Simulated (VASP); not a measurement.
## CdSe: single point with LDA

CdSe:

```
Cd Se
1.0
     4.24780    0.00000    0.00000
    -2.12390    3.67870    0.00000
     0.00000    0.00000    6.94184
Cd Se
2 2
Cartesian
  2.1239 1.2262 3.4729
  0.0000 2.4525 6.9438
  2.1239 1.2262 6.0781
  0.0000 2.4525 2.6072
```

```
Program             : VASP 6.6.1
Task                : single point
Functional          : LDA
Potentials or basis : VASP PAW LDA potentials, release 64 (Cd, Se)
Cutoff              : 520 eV
k mesh              : 9 × 9 × 6
Occupations         : gaussian, width 0.02 eV
Spin                : no spin polarisation
```

```json
{
  "Pressure": "0.5 GPa",
  "Band gap on the k mesh": "0.49 eV"
}
```

Levels at points of the mesh, in eV from the valence-band top:
```csv
k point,band 15,band 16,band 17,band 18,band 19,band 20,band 21,band 22
"(0.00, 0.00, 0.00)",-0.83,-0.07,0.00,0.00,0.49,2.05,5.72,5.72
"(0.00, 0.00, 0.50)",-0.44,-0.44,-0.44,-0.44,2.25,2.25,5.73,5.73
```

It took 89 s on 1 thread of Intel(R) Xeon(R) Platinum 8259CL CPU @ 2.50GHz (Skylake/Cascade Lake), on a shared host, peak memory 0.26 GiB.

Caveat: semilocal functionals underestimate gaps, and a narrow one can read as zero.
